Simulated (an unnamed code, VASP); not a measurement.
Ta2N: VASP beside the unnamed code

```
CELL_PARAMETERS angstrom
5.23279 0.00000 0.00000
-2.61640 4.53173 0.00000
0.00000 0.00000 4.87695
ATOMIC_POSITIONS crystal
Ta 0.66673 0.66673 0.75281
Ta 0.00000 0.33327 0.75281
Ta 0.33327 0.00000 0.75281
Ta 0.33327 0.33327 0.24719
Ta 0.00000 0.66673 0.24719
Ta 0.66673 0.00000 0.24719
N 0.66667 0.33333 0.50000
N 0.33333 0.66667 0.50000
N 0.00000 0.00000 0.00000
```

Alike in both runs: functional LDA; k mesh 6 × 6 × 4; occupations gaussian, width 0.1 eV; no spin polarisation.

The unnamed code relaxed the structure, and its values are those at the end. VASP's run is a single point on that final structure, the one shown.

|  | VASP | unnamed code |
| --- | --- | --- |
| version | VASP 6.6.1 | unnamed code |
| potentials or method | VASP PAW LDA potentials, release 64 (Ta_pv, N) | scalar-relativistic, plane waves, PAW |
| plane-wave cutoff (eV) | 520 | 420 |
| valence electrons in the cell | 81 | 93 |

VASP gave:

```
gap on the k mesh at the Fermi level (eV) : none
pressure (GPa)                            : 1.5
rms of the force components (eV/Å)        : 0.013
```

**Question.** Estimate the unnamed code's values.

**Answer.** gap on the k mesh at the Fermi level (eV): none; pressure (GPa): -0.1; rms of the force components (eV/Å): 0.010.

LDA's correlation is that of Perdew and Zunger in VASP and of Perdew and Wang (1992) in the unnamed code. A gap of «none» marks a metal or a gap that the smearing closes. VASP's potentials hold 81 valence electrons a cell and the unnamed code's 93, so a difference there can come from the potentials and not from the codes.

Neither program's run includes spin-orbit coupling.

Time and hardware:

|  | VASP | unnamed code |
| --- | --- | --- |
| wall time | not given | 56 s |
| run on | 1 core | 2 threads |
| processor | Intel Xeon Platinum 8259CL (Skylake/Cascade Lake) | Intel Xeon at 2.5 GHz (Skylake/Cascade Lake) |
| launch command | `mpirun -np 1 vasp_std > vasp.out` | `dft run input.yaml --threads 2 --pin off --max-ram 6144MiB --backend cpu --events-out ev --progress --plain --runs-dir out` |

Each run was timed once on a shared host, so it is rough. The unnamed code's time covers its whole relaxation, of 5 steps. The unnamed code was a development build. These times show the scale of the cost.
